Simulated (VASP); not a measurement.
# GaP in VASP: notebook, part 2 of 2

VASP 6.6.1. The steps go on from the part before.

### Step 3. Single point, HSE06 (uniaxial x strain -3.0%)

Input file POSCAR:

```
GaP
1.0
    0.0000000000      2.7253992947      2.7253992947
    2.6436373158      0.0000000000      2.7253992947
    2.6436373158      2.7253992947      0.0000000000
Ga P
1 1
Direct
    0.0000000000      0.0000000000      0.0000000000
    0.2500000000      0.2500000000      0.2500000000
```

Input file INCAR.step1:

```
SYSTEM = GaP
PREC     = Accurate       ! precision mode
ENCUT    = 520            ! plane-wave cutoff, eV
EDIFF    = 1E-5           ! SCF threshold, eV
ISMEAR   = 0              ! smearing method
SIGMA    = 0.01           ! smearing width, eV
LREAL    = .False.        ! projectors in reciprocal space
LASPH    = .True.         ! aspherical terms in the spheres
NELM     = 100            ! most SCF steps
ALGO     = Normal         ! electronic algorithm
ISIF     = 2              ! what is computed and relaxed
LWAVE    = .True.         ! write WAVECAR
LCHARG   = .False.        ! write CHGCAR
NBANDS   = 16             ! bands
GGA      = PE             ! functional
```

Input file INCAR.step2:

```
SYSTEM = GaP
PREC     = Accurate       ! precision mode
ENCUT    = 520            ! plane-wave cutoff, eV
EDIFF    = 1E-6           ! SCF threshold, eV
ISMEAR   = 0              ! smearing method
SIGMA    = 0.01           ! smearing width, eV
LREAL    = .False.        ! projectors in reciprocal space
LASPH    = .True.         ! aspherical terms in the spheres
NELM     = 100            ! most SCF steps
ALGO     = Normal         ! electronic algorithm
ISIF     = 2              ! what is computed and relaxed
LWAVE    = .False.        ! write WAVECAR
LCHARG   = .False.        ! write CHGCAR
GGA      = PE             ! functional
LHFCALC  = .True.         ! exact exchange
HFSCREEN = 0.2079         ! screening, 1/A
PRECFOCK = Normal       
NBANDS   = 16             ! bands
ISTART   = 1
```

Input file KPOINTS:

```
regular mesh
0
Gamma
  6 6 6
  0 0 0
```

Potentials or basis: VASP PAW PBE potentials, release 64 (Ga_d, P).

On the command line:

```sh
$ cat potpaw_PBE.64/Ga_d/POTCAR potpaw_PBE.64/P/POTCAR > POTCAR
$ cp INCAR.step1 INCAR
$ mpirun -np 1 vasp_std > vasp.out
$ cp INCAR.step2 INCAR
$ mpirun -np 1 vasp_std > vasp.out
```

OUTCAR:

```text
SYSTEM = GaP
   PREC = Accurate
   ENCUT = 520
   EDIFF = 1E-6
   ISMEAR = 0
   LREAL = .False.
   LASPH = .True.
   NELM = 100
   ISIF = 2
   GGA = PE
   LHFCALC = .True.
   HFSCREEN = 0.2079
   PRECFOCK = Normal
   ISTART = 1

 ion  position               nearest neighbor table
   1  0.000  0.000  0.000-   2 2.34   2 2.34   2 2.34   2 2.34
   2  0.250  0.250  0.250-   1 2.34   1 2.34   1 2.34   1 2.34

  LATTYP: Found a body centered tetragonal cell.
 ALAT       =     3.8542966454
 C/A-ratio  =     1.3717871555
[... 204 lines left out ...]
      6      -9.4979      2.00000
[... 433 lines left out ...]
      3     -12.5147      2.00000
      4     -12.4642      2.00000
      5     -12.4566      2.00000
      6      -6.4339      2.00000
[... 8 lines left out ...]
     15      18.2754      0.00000
     16      18.5381      0.00000

 [... further k-points ...]
[... 5 lines left out ...]
  --------------------------------------------------------------------------------------
  -------------------------------------------------------------------------------------
  Total        1.2284860      0.6517318      0.6517318      0.0000000      0.0000000      0.0000000
  in kB       50.1174149     26.5881035     26.5881035      0.0000000      0.0000000      0.0000000
  external PRESSURE =      34.4312073 kB  Pullay stress =       0.0000000 kB

 VOLUME and BASIS-vectors are now :
 -----------------------------------------------------------------------------
  energy-cutoff  :      520.00
  volume of cell :       39.27
      direct lattice vectors                 reciprocal lattice vectors
     0.000000000  2.725399295  2.725399295    -0.189133357  0.183459356  0.183459356
     2.643637316  0.000000000  2.725399295     0.189133357 -0.183459356  0.183459356
     2.643637316  2.725399295  0.000000000     0.189133357  0.183459356 -0.183459356

 POSITION                                       TOTAL-FORCE (eV/Angst)
 -----------------------------------------------------------------------------------
      0.00000      0.00000      0.00000         0.000000      0.000000      0.000000
      1.32182      1.36270      1.36270        -0.000000      0.000000     -0.000000
 -----------------------------------------------------------------------------------
    total drift:                                0.000013     -0.000002     -0.000003

  FREE ENERGIE OF THE ION-ELECTRON SYSTEM (eV)
  ---------------------------------------------------
  free  energy   TOTEN  =       -10.7592362224 eV

  energy  without entropy=      -10.7592362224  energy(sigma->0) =      -10.75923622
```

OUTCAR.step1:

```text
SYSTEM = GaP
   PREC = Accurate
   ENCUT = 520
   EDIFF = 1E-5
   ISMEAR = 0
   LREAL = .False.
   LASPH = .True.
[... 679 lines left out ...]
      0.00000      0.00000      0.00000         0.000000      0.000000      0.000000
      1.32182      1.36270      1.36270        -0.000000     -0.000000     -0.000000
 -----------------------------------------------------------------------------------
    total drift:                                0.000005     -0.000001     -0.000001

  FREE ENERGIE OF THE ION-ELECTRON SYSTEM (eV)
  ---------------------------------------------------
  free  energy   TOTEN  =        -9.0676656107 eV

  energy  without entropy=       -9.0676656107  energy(sigma->0) =       -9.06766561
```

OSZICAR.step1:

```text
N       E                     dE             d eps       ncg     rms          rms(c)
DAV:   1     0.822854073281E+02    0.82285E+02   -0.90023E+03  1016   0.166E+03
DAV:   2    -0.288532364404E+01   -0.85171E+02   -0.81318E+02  1088   0.315E+02
DAV:   3    -0.925126935444E+01   -0.63659E+01   -0.63403E+01  1176   0.662E+01
DAV:   4    -0.934871168702E+01   -0.97442E-01   -0.97412E-01  1264   0.889E+00
DAV:   5    -0.935059537913E+01   -0.18837E-02   -0.18837E-02  1192   0.110E+00    0.440E+00
DAV:   6    -0.909708885508E+01    0.25351E+00   -0.38179E-01  1496   0.109E+01    0.293E+00
DAV:   7    -0.906682794825E+01    0.30261E-01   -0.10330E-01  1248   0.221E+00    0.115E+00
DAV:   8    -0.906712594159E+01   -0.29799E-03   -0.13937E-02  1160   0.144E+00    0.224E-01
DAV:   9    -0.906753176250E+01   -0.40582E-03   -0.13349E-03  1200   0.494E-01    0.778E-02
DAV:  10    -0.906759766741E+01   -0.65905E-04   -0.11324E-04  1456   0.126E-01    0.366E-02
DAV:  11    -0.906766595333E+01   -0.68286E-04   -0.91888E-05  1080   0.798E-02    0.533E-03
DAV:  12    -0.906766561074E+01    0.34259E-06   -0.23700E-06   888   0.212E-02
   1 F= -.90676656E+01 E0= -.90676656E+01  d E =-.525862E-73
```

It took 2.4 h on 1 thread of Oxide Virtual Turin-like, shared host; peak memory 0.27 GiB.

Results:

* Free energy: -10.7592 eV
* Pressure: 3.4 GPa
* Band gap on the k mesh: 1.97 eV (least direct gap 2.95 eV)

Stress tensor (GPa, compression positive):
```
5.01 0.00 0.00
0.00 2.66 0.00
0.00 0.00 2.66
```

Levels at points of the mesh, in eV from the valence-band top:
```tsv
k point	band 6	band 7	band 8	band 9	band 10	band 11	band 12	band 13
(0.00, 0.00, 0.00)	-14.14	-0.18	-0.18	0.00	2.95	4.62	4.68	4.68
(0.50, 0.00, 0.00)	-11.81	-7.54	-1.51	-1.24	2.47	5.36	5.66	9.21
(0.50, 0.50, 0.00)	-10.84	-7.68	-3.09	-3.06	2.19	2.52	12.11	12.13
(0.00, 0.50, 0.50)	-10.69	-7.45	-3.31	-3.31	1.97	2.21	12.17	12.17
```

Caveat: the cell differs from its parent crystal (uniaxial x strain -3.0%); the cell stands under pressure; the PAW data sets were made with another functional, which shifts forces and pressure a little.
